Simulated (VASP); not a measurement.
# AlP (I-4m2) in VASP: further runs

Runs on AlP. Level: r2SCAN. Tasks: single point.

Everything below comes from runs of VASP 6.6.1. Logs are shortened: lines on timing, memory, paths and dates and some standing lists are left out, and cuts for length are marked.

### Step 1. The cell of the first run

Symmetry: I-4m2, No. 119, tetragonal system. Conventional cell: a = 3.855 Å, b = 3.855 Å, c = 5.505 Å, α = 90.00°, β = 90.00°, γ = 90.00°. Within 3.1 Å of Al (site symmetry -4m2) lie 4 P at 2.37 Å. P (site symmetry -4m2) has 4 Al at 2.37 Å within 3.1 Å.

### Step 2. Single point, r2SCAN (epitaxial xy strain -0.5%)

POSCAR reads:

```
AlP
1.0
    0.0000000000      2.7255609220      2.7527050148
    2.7255609220      0.0000000000      2.7527050148
    2.7255609220      2.7255609220      0.0000000000
Al P
1 1
Direct
    0.0000000000      0.0000000000      0.0000000000
    0.2500000000      0.2500000000      0.2500000000
```

INCAR.step1 reads:

```
SYSTEM = AlP
ALGO = Normal
EDIFF = 1E-5
ENCUT = 550
GGA = PE
GGA_COMPAT = .FALSE.
ISMEAR = 0
LASPH = .TRUE.
LCHARG = .FALSE.
LREAL = .FALSE.
LWAVE = .TRUE.
NBANDS = 11
NELM = 120
PREC = Accurate
SIGMA = 0.01
```

INCAR.step2 reads:

```
SYSTEM = AlP
ALGO = Normal
EDIFF = 1E-6
ENCUT = 550
GGA_COMPAT = .FALSE.
ISIF = 2
ISMEAR = 0
ISTART = 1
LASPH = .TRUE.
LCHARG = .FALSE.
LMIXTAU = .TRUE.
LREAL = .FALSE.
LWAVE = .FALSE.
METAGGA = R2SCAN
NBANDS = 11
NELM = 120
PREC = Accurate
SIGMA = 0.01
```

KPOINTS reads:

```
k-points
0
G
  8 8 8
  0 0 0
```

Potentials or basis: VASP PAW PBE potentials, release 64 (Al, P).

Launch:

```sh
cat potpaw_PBE.64/Al/POTCAR potpaw_PBE.64/P/POTCAR > POTCAR
cp INCAR.step1 INCAR
mpirun -np 1 vasp_std > vasp.out
cp INCAR.step2 INCAR
mpirun -np 1 vasp_std > vasp.out
```

OUTCAR:

```text
SYSTEM = AlP
   EDIFF = 1E-6
   ENCUT = 550
   ISIF = 2
   ISMEAR = 0
   ISTART = 1
   LASPH = .TRUE.
   LREAL = .FALSE.
   METAGGA = R2SCAN
   NELM = 120
   PREC = Accurate

 ion  position               nearest neighbor table
   1  0.000  0.000  0.000-   2 2.37   2 2.37   2 2.37   2 2.37
   2  0.250  0.250  0.250-   1 2.37   1 2.37   1 2.37   1 2.37

  LATTYP: Found a body centered tetragonal cell.
 ALAT       =     3.8545252210
 C/A-ratio  =     1.4282978354

  Lattice vectors:

 A1 = (  -2.7255609220,   0.0000000000,   2.7527050148)
 A2 = (   2.7255609220,   0.0000000000,   2.7527050148)
 A3 = (   0.0000000000,   2.7255609220,  -2.7527050148)

Analysis of symmetry for initial positions (statically):
=====================================================================
 Subroutine PRICEL returns:
 Original cell was already a primitive cell.

 Routine SETGRP: Setting up the symmetry group for a
 body centered tetragonal supercell.

 Subroutine GETGRP returns: Found  8 space group operations
 (whereof  8 operations were pure point group operations)
 out of a pool of 16 trial point group operations.

The static configuration has the point symmetry D_2d.

Analysis of symmetry for dynamics (positions and initial velocities):
=====================================================================
 Subroutine PRICEL returns:
 Original cell was already a primitive cell.

 Routine SETGRP: Setting up the symmetry group for a
 body centered tetragonal supercell.

 Subroutine GETGRP returns: Found  8 space group operations
 (whereof  8 operations were pure point group operations)
 out of a pool of 16 trial point group operations.

The dynamic configuration has the point symmetry D_2d.

 Subroutine INISYM returns: Found  8 space group operations
 (whereof  8 operations are pure point group operations),
 and found     1 'primitive' translations

----------------------------------------------------------------------------------------

                                     Primitive cell

  volume of cell :      40.8979

  direct lattice vectors                    reciprocal lattice vectors
     0.000000000  2.725560922  2.752705015    -0.183448477  0.183448477  0.181639514
     2.725560922  0.000000000  2.752705015     0.183448477 -0.183448477  0.181639514
     2.725560922  2.725560922  0.000000000     0.183448477  0.183448477 -0.181639514

  length of vectors
     3.873766544  3.873766544  3.854525221     0.316701121  0.316701121  0.316701121

  position of ions in fractional coordinates (direct lattice)
     0.000000000  0.000000000  0.000000000
     0.250000000  0.250000000  0.250000000

  ion indices of the primitive-cell ions
   primitive index   ion index
                 1           1
                 2           2

----------------------------------------------------------------------------------------

 KPOINTS: k-points

Automatic generation of k-mesh.
 Grid dimensions read from file:
 generate k-points for:    8    8    8

 Generating k-lattice:

  Cartesian coordinates                     Fractional coordinates (reciprocal lattice)
    -0.022931060  0.022931060  0.022704939     0.125000000  0.000000000  0.000000000
     0.022931060 -0.022931060  0.022704939     0.000000000  0.125000000  0.000000000
     0.022931060  0.022931060 -0.022704939     0.000000000  0.000000000  0.125000000

  Length of vectors
     0.039587640  0.039587640  0.039587640

  Shift w.r.t. Gamma in fractional coordinates (k-lattice)
     0.000000000  0.000000000  0.000000000

 Subroutine IBZKPT returns following result:
 ===========================================

 Found     59 irreducible k-points:

 Following reciprocal coordinates:
            Coordinates               Weight
  0.000000  0.000000  0.000000      1.000000
  0.125000  0.000000  0.000000      8.000000
  0.250000  0.000000  0.000000      8.000000
  0.375000  0.000000  0.000000      8.000000
  0.500000  0.000000  0.000000      4.000000
  0.125000  0.125000  0.000000      2.000000
[... 16 lines left out ...]
  0.250000  0.000000  0.125000     16.000000
  0.375000  0.000000  0.125000     16.000000
 [... further k-points ...]
   k-points           NKPTS =     59   k-points in BZ     NKDIM =     59   number of bands    NBANDS=     11
   number of dos      NEDOS =    301   number of ions     NIONS =      2
   total plane-waves  NPLWV =  27000
   dimension x,y,z NGX =    30 NGY =   30 NGZ =   30
   dimension x,y,z NGXF=    60 NGYF=   60 NGZF=   60
   ions per type =               1   1
   NGX,Y,Z   is equivalent  to a cutoff of  12.87, 12.87, 12.94 a.u.
   NGXF,Y,Z  is equivalent  to a cutoff of  25.75, 25.75, 25.88 a.u.
 SYSTEM =  AlP
   PREC   = accura    normal or accurate (medium, high low for compatibility)
   ISTART =      1    job   : 0-new  1-cont  2-samecut
   ICHARG =      0    charge: 1-file 2-atom 10-const
   ISPIN  =      1    spin polarized calculation?
   LNONCOLLINEAR =      F non collinear calculations
   LSORBIT =      F    spin-orbit coupling
   LASPH  =      T    aspherical Exc in radial PAW
   ENCUT  =  550.0 eV  40.42 Ry    6.36 a.u.   7.41  7.41  7.37*2*pi/ulx,y,z
   NELM   =    120;   NELMIN=  2; NELMDL=  0     # of ELM steps
   EDIFF  = 0.1E-05   stopping-criterion for ELM
   LREAL  =      F    real-space projection
   EDIFFG = 0.1E-04   stopping-criterion for IOM
   NSW    =      0    number of steps for IOM
   IBRION =     -1    ionic relax: 0-MD 1-quasi-New 2-CG
   NFREE  =      0    steps in history (QN), initial steepest desc. (CG)
   ISIF   =      2    stress and relaxation
   ISYM   =      2    0-nonsym 1-usesym 2-fastsym
   POTIM  = 0.5000    time-step for ionic-motion
   TEBEG  =    0.0;   TEEND  =   0.0 temperature during run
   PSTRESS=    0.0 pullay stress
   NELECT =       8.0000    total number of electrons
   NUPDOWN=      -1.0000    fix difference up-down
   EMIN   =  10.00;   EMAX   =-10.00  energy-range for DOS
   EFERMI =   0.00;   METHOD = LEGACY
   ISMEAR =     0;   SIGMA  =   0.01  broadening in eV -4-tet -1-fermi 0-gaus
   EFERMI_NEDOS =   21; number of points for ismear=-14 and -15
   IALGO  =     38    algorithm
   IMIX   =      4    mixing-type and parameters
     AMIX     =   0.40;   BMIX     =  1.00
     AMIX_MAG =   1.60;   BMIX_MAG =  1.00
  volume/ion in A,a.u.               =      20.45       138.00
  Fermi-wavevector in a.u.,A,eV,Ry     =   0.950322  1.795849 12.287596  0.903113
  Thomas-Fermi vector in A             =   2.078688
   LORBIT       =      0    0 simple, 1 ext, 2 COOP (PROOUT), +10 PAW based schemes
   METAGGA = R2SCAN    functional components
   LHFCALC =     F    Hartree Fock is set to
   AEXX    =    0.0000 exact exchange contribution
   IVDW    =     0    specifies the selected vdW correction
   LEPSILON=     F    determine dielectric tensor
   LRPA    =     F    only Hartree local field effects (RPA)
 non-spin polarized calculation
 Gauss-broadening in eV      SIGMA  =   0.01
  energy-cutoff  :      550.00
  volume of cell :       40.90
 maximum number of plane-waves:      1243
 NGX is ok and might be reduce to    30
   NGX = 15   NGY = 15   NGZ = 15

 number of electron       7.9999999 magnetization

 Free energy of the ion-electron system (eV)
  ---------------------------------------------------
  ext. energy  EPLUGINS =         0.00000000
  ---------------------------------------------------
  free energy    TOTEN  =       -17.20898343 eV

  energy without entropy =      -17.20898343  energy(sigma->0) =      -17.20898343

 E-fermi :   4.5056     XC(G=0):  -9.6110

 val. band max:        4.3783509712   @ k =   0.0000   0.0000   0.0000
 cond. band min:       6.2626417216   @ k =   0.5000   0.0000   0.5000
 fundamental gap:      1.8842907504
 Fermi energy:         4.5056147033

 k-point     1 :       0.0000    0.0000    0.0000
  band No.  band energies     occupation
      1      -7.5982      2.00000
      2       4.3276      2.00000
      3       4.3784      2.00000
      4       4.3784      2.00000
      5       8.3173      0.00000
      6       9.3263      0.00000
      7       9.3263      0.00000
      8       9.3395      0.00000
      9      13.5712      0.00000
     10      13.7596      0.00000
     11      15.5224      0.00000

 k-point     2 :       0.1250    0.0000    0.0000
  band No.  band energies     occupation
      1      -7.4193      2.00000
      2       3.1495      2.00000
      3       4.1885      2.00000
      4       4.2318      2.00000
      5       8.6267      0.00000
      6       9.6245      0.00000
      7       9.6267      0.00000
      8       9.9695      0.00000
      9      13.1124      0.00000
     10      13.2601      0.00000
     11      16.1373      0.00000

 k-point     3 :       0.2500    0.0000    0.0000
  band No.  band energies     occupation
      1      -6.9165      2.00000
      2       1.1463      2.00000
      3       3.8752      2.00000
      4       3.9382      2.00000
      5       8.1914      0.00000
      6       9.9170      0.00000
      7       9.9629      0.00000
      8      11.9330      0.00000
      9      13.1746      0.00000
     10      13.2137      0.00000
     11      15.5088      0.00000

 k-point     4 :       0.3750    0.0000    0.0000
  band No.  band energies     occupation
      1      -6.2439      2.00000
      2      -0.5531      2.00000
      3       3.6223      2.00000
      4       3.7016      2.00000
      5       7.8042      0.00000
      6       9.6944      0.00000
      7       9.7764      0.00000
      8      13.2002      0.00000
      9      14.6418      0.00000
     10      14.6933      0.00000
     11      15.8259      0.00000

 k-point     5 :       0.5000    0.0000    0.0000
  band No.  band energies     occupation
      1      -5.8656      2.00000
      2      -1.2876      2.00000
      3       3.5301      2.00000
      4       3.6155      2.00000
      5       7.6653      0.00000
      6       9.5416      0.00000
      7       9.6282      0.00000
      8      13.2988      0.00000
      9      16.4595      0.00000
     10      16.5675      0.00000
     11      17.0788      0.00000
[... 211 lines left out ...]
 k-point    21 :       0.5000    0.5000    0.0000
  band No.  band energies     occupation
      1      -5.2068      2.00000
      2      -1.1000      2.00000
      3       2.2408      2.00000
      4       2.2408      2.00000
      5       6.3177      0.00000
      6       7.2709      0.00000
      7      16.3264      0.00000
      8      16.3264      0.00000
      9      17.0758      0.00000
     10      17.0758      0.00000
     11      17.2977      0.00000

 k-point    22 :       0.1250    0.0000    0.1250
  band No.  band energies     occupation
      1      -7.3578      2.00000
      2       3.2930      2.00000
      3       3.8497      2.00000
      4       3.8870      2.00000
      5       8.7083      0.00000
      6       9.3737      0.00000
      7      10.1207      0.00000
      8      10.1857      0.00000
      9      12.3367      0.00000
     10      13.9313      0.00000
     11      16.6304      0.00000

 k-point    23 :       0.2500    0.0000    0.1250
  band No.  band energies     occupation
      1      -6.9591      2.00000
      2       1.7292      2.00000
      3       3.4820      2.00000
      4       3.5941      2.00000
      5       8.4995      0.00000
      6       9.6808      0.00000
      7      10.6125      0.00000
      8      10.7662      0.00000
      9      12.8475      0.00000
     10      14.1578      0.00000
     11      16.8007      0.00000

 k-point    24 :       0.3750    0.0000    0.1250
  band No.  band energies     occupation
      1      -6.3257      2.00000
      2       0.0039      2.00000
      3       3.1501      2.00000
      4       3.2690      2.00000
      5       8.2921      0.00000
      6       9.7509      0.00000
      7      10.6340      0.00000
      8      11.3079      0.00000
      9      14.6361      0.00000
     10      15.3990      0.00000
     11      16.4466      0.00000

 [... further k-points ...]

------------------------ aborting loop because EDIFF is reached ----------------------------------------

  FORCE on cell =-STRESS in cart. coord.  units (eV):
  Direction    XX          YY          ZZ          XY          YZ          ZX
  --------------------------------------------------------------------------------------
  -------------------------------------------------------------------------------------
  Total        0.1029295      0.1029295     -0.0800591      0.0000000      0.0000000      0.0000000
  in kB        4.0322637      4.0322637     -3.1363146      0.0000000      0.0000000      0.0000000
  external PRESSURE =       1.6427376 kB  Pullay stress =       0.0000000 kB

 VOLUME and BASIS-vectors are now :
 -----------------------------------------------------------------------------
  energy-cutoff  :      550.00
  volume of cell :       40.90
      direct lattice vectors                 reciprocal lattice vectors
     0.000000000  2.725560922  2.752705015    -0.183448477  0.183448477  0.181639514
     2.725560922  0.000000000  2.752705015     0.183448477 -0.183448477  0.181639514
     2.725560922  2.725560922  0.000000000     0.183448477  0.183448477 -0.181639514

 POSITION                                       TOTAL-FORCE (eV/Angst)
 -----------------------------------------------------------------------------------
      0.00000      0.00000      0.00000         0.000000     -0.000000      0.000000
      1.36278      1.36278      1.37635        -0.000000      0.000000     -0.000000
 -----------------------------------------------------------------------------------
    total drift:                               -0.000000     -0.000000     -0.000000

  FREE ENERGIE OF THE ION-ELECTRON SYSTEM (eV)
  ---------------------------------------------------
  free  energy   TOTEN  =       -17.2089834339 eV

  energy  without entropy=      -17.2089834339  energy(sigma->0) =      -17.20898343
```

Run time: 98 s. Hardware: 1 thread of Intel Xeon Platinum 8375C at 2.90GHz (Ice Lake), shared host; peak memory 0.18 GiB.

Results:

```yaml
Free_energy: -17.2090 eV
Pressure: 0.2 GPa
Band_gap_on_the_k_mesh: 1.88 eV (least direct gap 3.94 eV)
```

Stress tensor (GPa, compression positive):
```
 0.40  0.00  0.00
 0.00  0.40  0.00
 0.00  0.00 -0.31
```

Levels at points of the mesh, in eV from the valence-band top:
```
           k point  band 1  band 2  band 3  band 4  band 5  band 6  band 7  band 8
(0.00, 0.00, 0.00)  -11.98   -0.05    0.00    0.00    3.94    4.95    4.95    4.96
(0.50, 0.00, 0.00)  -10.24   -5.67   -0.85   -0.76    3.29    5.16    5.25    8.92
(0.50, 0.50, 0.00)   -9.59   -5.48   -2.14   -2.14    1.94    2.89   11.95   11.95
(0.50, 0.00, 0.50)   -9.55   -5.41   -2.21   -2.21    1.88    2.80   11.82   12.00
```

Caveat: the cell differs from its parent crystal (epitaxial xy strain -0.5%); the PAW data sets were made with another functional, which shifts forces and pressure a little.

### Step 3. Single point, r2SCAN (uniaxial x strain -0.5%)

POSCAR reads:

```
AlP
1.0
    0.0000000000      2.7392572080      2.7392572080
    2.7255609220      0.0000000000      2.7392572080
    2.7255609220      2.7392572080      0.0000000000
Al P
1 1
Direct
    0.0000000000      0.0000000000      0.0000000000
    0.2500000000      0.2500000000      0.2500000000
```

INCAR.step1 reads:

```
  PREC = Accurate
  ENCUT = 550
  ISMEAR = 0
  SIGMA = 0.01
  LREAL = False
  LASPH = True
  NELM = 120
  NBANDS = 11
  GGA = PE
  ALGO = Normal
  EDIFF = 1E-5
  LWAVE = True
  LCHARG = False
  GGA_COMPAT = False
```

INCAR.step2 reads:

```
  PREC = Accurate
  ENCUT = 550
  EDIFF = 1E-6
  ISMEAR = 0
  SIGMA = 0.01
  LREAL = False
  LASPH = True
  NELM = 120
  ALGO = Normal
  ISIF = 2
  LWAVE = False
  LCHARG = False
  METAGGA = R2SCAN
  LMIXTAU = True
  NBANDS = 11
  ISTART = 1
  GGA_COMPAT = False
```

KPOINTS reads:

```
Automatic mesh
0
Gamma
  8 8 8
```

Potentials or basis: VASP PAW PBE potentials, release 64 (Al, P).

Launch:

```sh
cat potpaw_PBE.64/Al/POTCAR potpaw_PBE.64/P/POTCAR > POTCAR
cp INCAR.step1 INCAR
mpirun -np 1 vasp_std > vasp.out
cp INCAR.step2 INCAR
mpirun -np 1 vasp_std > vasp.out
```

It took 94 s on 1 thread of Intel Xeon Platinum 8375C at 2.90GHz (Ice Lake), shared host; peak memory 0.17 GiB.

The run converged. Its results:

- Free energy: -17.2094 eV
- Pressure: 0.2 GPa
- Band gap on the k mesh: 1.88 eV (least direct gap 3.94 eV)

Stress tensor (GPa, compression positive):
```
0.39 0.00 0.00
0.00 0.04 0.00
0.00 0.00 0.04
```

Levels at points of the mesh, in eV from the valence-band top:
```tsv
k point	band 2	band 3	band 4	band 5	band 6	band 7
(0.00, 0.00, 0.00)	-0.03	-0.03	0.00	3.94	4.95	4.95
(0.50, 0.00, 0.00)	-5.67	-0.83	-0.78	3.29	5.18	5.23
(0.50, 0.50, 0.00)	-5.44	-2.17	-2.17	1.91	2.85	11.88
(0.00, 0.50, 0.50)	-5.41	-2.21	-2.21	1.88	2.80	11.92
```

Caveat: the cell differs from its parent crystal (uniaxial x strain -0.5%); the PAW data sets were made with another functional, which shifts forces and pressure a little.
